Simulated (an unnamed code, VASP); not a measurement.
## Two plane-wave programs on H

```xyz
4
Lattice="3.8711 0.0000 0.0000 -1.9356 3.3525 0.0000 0.0000 0.0000 5.0766" Properties=species:S:1:pos:R:3 pbc="T T T"
H     0.0000    2.2350    0.8938
H     1.9356    1.1175    3.4321
H     1.9356    1.1175    4.1828
H     0.0000    2.2350    1.6445
```

Alike in both runs: task single point; functional PBE; k mesh 9 × 9 × 6; no spin polarisation.

|  | VASP | unnamed code |
| --- | --- | --- |
| version | VASP 6.6.1 | unnamed code |
| potentials or method | VASP PAW PBE potentials, release 64 (H) | scalar-relativistic, plane waves, PAW |
| plane-wave cutoff (eV) | 500 | 420 |
| occupations | methfessel-paxton of order 1, width 0.02 eV | methfessel-paxton of order 1, width 0.15 eV |
| valence electrons in the cell | 4 | 4 |

```csv
,VASP,unnamed code,unnamed code less VASP
gap on the k mesh at the Fermi level (eV),9.32,9.32,-0.001
pressure (GPa),-0.2,0.0,+0.20
"traceless stress, the component that is largest in VASP (GPa)",-0.05,0.00,+0.054
rms of the force components (eV/Å),0.005,0.000,-0.0042
```

Atom by atom the forces differ by 0.005 eV/Å (rms over components).

Time and hardware:

- unnamed code: 1.9 s of wall time on 1 thread of an Arm Neoverse V1, started by `dft run input.yaml --threads 1 --pin off --max-ram 2560MiB --backend cpu --events-out ev --progress --plain --runs-dir out`.

Each time is that of a single run on a host shared with other jobs, which can slow it. A time includes anything else that the run computed. The unnamed code was a development build.
